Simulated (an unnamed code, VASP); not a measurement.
One calculation of Cu, two programs

```xyz
2
Lattice="1.1697 -3.8173 0.0000 1.1697 3.8173 0.0000 0.0000 0.0000 2.6735" Properties=species:S:1:pos:R:3 pbc="T T T"
Cu    1.1697    2.7953    0.6684
Cu    1.1697   -2.7953    2.0052
```

Change from the starting cell: strain -0.040 along x and y, +0.080 along z, atoms carried along.

Alike in both runs: task single point; functional PBEsol; k mesh 20 × 20 × 20; occupations gaussian, width 0.15 eV; no spin polarisation.

|  | VASP | unnamed code |
| --- | --- | --- |
| version | VASP 6.6.1 | unnamed code |
| potentials or method | VASP PAW PBE potentials, release 64 (Cu) | scalar-relativistic, plane waves, PAW |
| plane-wave cutoff (eV) | 520 | 420 |
| valence electrons in the cell | 22 | 38 |

```tsv
	VASP	unnamed code	unnamed code less VASP
gap on the k mesh at the Fermi level (eV)	none	none	-
pressure (GPa)	1.9	0.9	-0.99
traceless stress, the component that is largest in VASP (GPa)	11.64	11.69	+0.054
rms of the force components (eV/Å)	0.019	0.016	-0.0038
```

VASP's potentials were made for PBE, not for PBEsol. Atom by atom the forces differ by 0.004 eV/Å (rms over components). A gap of «none» marks a metal or a gap that the smearing closes. VASP's potentials hold 22 valence electrons a cell and the unnamed code's 38, so a difference there can come from the potentials and not from the codes.

Time and hardware:

|  | VASP | unnamed code |
| --- | --- | --- |
| wall time | not given | 44 s |
| run on | 1 core | 1 thread |
| processor | Intel Xeon 8259CL | Intel Xeon at 2.7 GHz |
| launch command | `mpirun -np 1 vasp_std > vasp.out` | `dft run input.yaml --threads 1 --pin off --max-ram 2560MiB --backend cpu --events-out ev --progress --plain --runs-dir out` |

Each run was timed once on a host shared with other jobs, which can slow it. A run may also have computed things that aren't shown. The unnamed code was a development build.
